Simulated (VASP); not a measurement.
Write the native input for VASP 6.6.1 that does the following.

* Task: single point
* Functional: PBEsol
* Dispersion: D4
* Potentials or basis: VASP PAW PBE potentials, release 64 (Se, W_sv, S)
* Cutoff: 400 eV
* k mesh: 12 × 12 × 1
* Occupations: gaussian, width 0.04 eV
* Spin: no spin polarisation
* Dipole correction: yes
* Further INCAR settings: ALGO = Normal; EDIFF = 1e-06; NBANDS = 35; NELMDL = -8

The structure of W2Se3S (an interface model) lies in POSCAR:

```
W2Se3S
1.0
    3.2196942718      0.0000000000      0.0000000000
   -1.6098471359      2.7883370318      0.0000000000
    0.0000000000      0.0000000000     24.7600000000
Se W S
3 2 1
Direct
    0.6666666667      0.3333333333      0.3071143775
    0.6666666667      0.3333333333      0.4435182939
    0.0000000000      0.0000000000      0.6932269752
    0.3333333333      0.6666666667      0.3753767101
    0.3333333333      0.6666666667      0.6245890798
    0.0000000000      0.0000000000      0.5630404762
```

The input as run:

INCAR

```
PREC = Accurate
ENCUT = 400
EDIFF = 1E-6
ISMEAR = 0
SIGMA = 0.04
LREAL = False
LASPH = True
NELM = 120
ALGO = Normal
ISIF = 2
LWAVE = False
LCHARG = False
LDIPOL = True
IDIPOL = 3
DIPOL = 0.5 0.5 0.501
GGA = PS
IVDW = 13
NBANDS = 35
GGA_COMPAT = False
NELMDL = -8
```

KPOINTS

```
Automatic mesh
0
Gamma
  12 12 1
```

Potentials or basis: VASP PAW PBE potentials, release 64 (Se, W_sv, S).

Run with:

```bash
$ cat potpaw_PBE.64/Se/POTCAR potpaw_PBE.64/W_sv/POTCAR potpaw_PBE.64/S/POTCAR > POTCAR
$ mpirun -np 1 vasp_std > vasp.out
```

It gave:

```
Largest force              : 0.064 eV/Å
Band gap on the k mesh     : 1.07 eV (least direct gap 1.14 eV)
Dispersion energy per atom : -0.237 eV
```

Caveat: the PAW data sets were made with another functional, which shifts forces and pressure a little; spin-orbit coupling is left out, which moves the levels of the heavy elements.

Run time: 2.3 min on 1 thread of Intel(R) Xeon(R) Processor (Emerald Rapids), with other jobs on the host, peak memory 0.34 GiB.
